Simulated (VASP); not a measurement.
# InO in VASP: a series of runs, part 2 of 2

VASP 6.6.1. Earlier steps stand in the parts before.

## Step 4: Single point, r2SCAN (strained)

The input, POSCAR:

```
InO
1.0
    3.4633184561      0.0000000000      0.0000000000
   -1.7316592281      2.9993217644      0.0000000000
    0.0000000000      0.0000000000     17.3506536510
In O
2 2
Direct
    0.6666666700      0.3333333300      0.5877127107
    0.6666666700      0.3333333300      0.4122872893
    0.0000000000      0.0000000000      0.6484699627
    0.0000000000      0.0000000000      0.3515300373
```

The input, INCAR.step1:

```
SYSTEM = InO
  ALGO = Normal
  EDIFF = 1E-4
  ENCUT = 520
  GGA = PE
  ISMEAR = 0
  LASPH = .True.
  LCHARG = .False.
  LREAL = .False.
  LWAVE = .True.
  NBANDS = 27
  NELM = 60
  PREC = Accurate
  SIGMA = 0.05
```

The input, INCAR.step2:

```
SYSTEM = InO
  ALGO = Normal
  EDIFF = 1E-6
  ENCUT = 520
  ISIF = 2
  ISMEAR = 0
  ISTART = 1
  LASPH = .True.
  LCHARG = .True.
  LELF = .True.
  LMIXTAU = .True.
  LREAL = .False.
  LVHAR = .True.
  LWAVE = .False.
  METAGGA = R2SCAN
  NBANDS = 27
  NELM = 60
  PREC = Accurate
  SIGMA = 0.05
```

The input, KPOINTS:

```
k-points
0
Gamma
  12 12 4
  0 0 0
```

Potentials or basis: VASP PAW PBE potentials, release 64 (In_d, O).

The run is started by

```console
> cat potpaw_PBE.64/In_d/POTCAR potpaw_PBE.64/O/POTCAR > POTCAR
> cp INCAR.step1 INCAR
> mpirun -np 1 vasp_std > vasp.out
> cp INCAR.step2 INCAR
> mpirun -np 1 vasp_std > vasp.out
```

OUTCAR:

```text
SYSTEM = InO
   EDIFF = 1E-6
   ENCUT = 520
   ISIF = 2
   ISMEAR = 0
   ISTART = 1
   LASPH = .True.
   LREAL = .False.
   METAGGA = R2SCAN
   NELM = 60
   PREC = Accurate

 ion  position               nearest neighbor table
   1  0.667  0.333  0.588-   3 2.26   3 2.26   3 2.26   2 3.04
   2  0.667  0.333  0.412-   4 2.26   4 2.26   4 2.26   1 3.04
   3  0.000  0.000  0.648-   1 2.26   1 2.26   1 2.26
   4  0.000  0.000  0.352-   2 2.26   2 2.26   2 2.26

  LATTYP: Found a hexagonal cell.
 ALAT       =     3.4633184561
[... 919 lines left out ...]
  Direction    XX          YY          ZZ          XY          YZ          ZX
  --------------------------------------------------------------------------------------
  -------------------------------------------------------------------------------------
  Total       -5.3000352     -5.3000352     -7.7163376      0.0000000      0.0000000     -0.0000000
  in kB      -47.1148715    -47.1148715    -68.5946869      0.0000000      0.0000000     -0.0000000
  external PRESSURE =     -54.2748100 kB  Pullay stress =       0.0000000 kB

 VOLUME and BASIS-vectors are now :
 -----------------------------------------------------------------------------
  energy-cutoff  :      520.00
  volume of cell :      180.23
      direct lattice vectors                 reciprocal lattice vectors
     3.463318456  0.000000000  0.000000000     0.288740413  0.166704355  0.000000000
    -1.731659228  2.999321764  0.000000000     0.000000000  0.333408710  0.000000000
     0.000000000  0.000000000 17.350653651     0.000000000  0.000000000  0.057634716

 POSITION                                       TOTAL-FORCE (eV/Angst)
 -----------------------------------------------------------------------------------
      1.73166      0.99977     10.19720        -0.000000      0.000000      1.758637
      1.73166      0.99977      7.15345         0.000000     -0.000000     -1.758637
      0.00000      0.00000     11.25138         0.000000     -0.000000     -2.526138
      0.00000      0.00000      6.09928         0.000000     -0.000000      2.526138
 -----------------------------------------------------------------------------------
    total drift:                               -0.000019      0.000011      0.000000

  FREE ENERGIE OF THE ION-ELECTRON SYSTEM (eV)
  ---------------------------------------------------
  free  energy   TOTEN  =       -61.2063720828 eV

  energy  without entropy=      -61.2063720828  energy(sigma->0) =      -61.20637208
```

OSZICAR.step1:

```text
N       E                     dE             d eps       ncg     rms          rms(c)
DAV:   1     0.385307928509E+03    0.38531E+03   -0.17652E+04  3110   0.139E+03
DAV:   2     0.408903034861E+02   -0.34442E+03   -0.33193E+03  3436   0.365E+02
DAV:   3    -0.201592148072E+02   -0.61050E+02   -0.59929E+02  3962   0.168E+02
DAV:   4    -0.227995121588E+02   -0.26403E+01   -0.26271E+01  3618   0.422E+01
DAV:   5    -0.228842162819E+02   -0.84704E-01   -0.84667E-01  4000   0.710E+00    0.126E+01
DAV:   6    -0.193892037935E+02    0.34950E+01   -0.21350E+01  4831   0.427E+01    0.134E+01
DAV:   7    -0.188695621230E+02    0.51964E+00   -0.29533E+00  4047   0.128E+01    0.379E+00
DAV:   8    -0.188092188733E+02    0.60343E-01   -0.57338E-01  3806   0.418E+00    0.161E+00
DAV:   9    -0.187932060823E+02    0.16013E-01   -0.44390E-02  4569   0.202E+00    0.682E-01
DAV:  10    -0.187925600868E+02    0.64600E-03   -0.23721E-02  4550   0.130E+00    0.179E-01
DAV:  11    -0.187927608435E+02   -0.20076E-03   -0.28763E-03  4561   0.504E-01    0.859E-02
DAV:  12    -0.187931782369E+02   -0.41739E-03   -0.29132E-04  3249   0.139E-01    0.209E-02
DAV:  13    -0.187932557371E+02   -0.77500E-04   -0.41394E-05  2336   0.471E-02
   1 F= -.18793256E+02 E0= -.18793256E+02  d E =-.183231E-18
```

Run time: 16 min. Hardware: 1 thread of Intel Xeon 6975P-C (Granite Rapids), shared host; peak memory 0.5 GiB.

What came out:

```
Free energy            : -61.2064 eV
Largest force          : 2.526 eV/Å
Band gap on the k mesh : 1.04 eV (least direct gap 1.38 eV)
```

Forces in eV/Å, atoms in the order of the input:
```
In   0.000  0.000  1.759
In   0.000  0.000 -1.759
O    0.000  0.000 -2.526
O    0.000  0.000  2.526
```

Caveat: the cell differs from its parent crystal (strained); there is no dipole correction, which matters where the two faces differ; the PAW data sets were made with another functional, which shifts forces and pressure a little; spin-orbit coupling is left out, which moves the levels of the heavy elements.

## Step 5: Overview

| level | cell | gap on the mesh (eV) | largest force (eV/Å) |
| --- | --- | --- | --- |
| PBEsol | a = 3.529, b = 3.529, c = 14.796 Å, angles 90.0, 90.0, 120.0°, 4 atoms, atomic positions A | 0.96 | 7.31 |
| PBEsol | a = 3.538, b = 3.538, c = 17.217 Å, angles 90.0, 90.0, 120.0°, 4 atoms, atomic positions B | 1.13 | 3.18 |
| r2SCAN | a = 3.463, b = 3.463, c = 17.351 Å, angles 90.0, 90.0, 120.0°, 4 atoms, atomic positions C | 1.04 | 2.53 |

Alike in all rows: task single point; potentials or basis VASP PAW PBE potentials, release 64 (In_d, O); no spin polarisation; k mesh 12 × 12 × 4; cutoff (eV) 520; smearing gaussian 0.05 eV.

Caveats: there is no dipole correction, which matters where the two faces differ; the PAW data sets were made with another functional, which shifts forces and pressure a little; spin-orbit coupling is left out, which moves the levels of the heavy elements.

Total energies depend on the potentials used, so only differences within one code and one set of settings carry meaning.
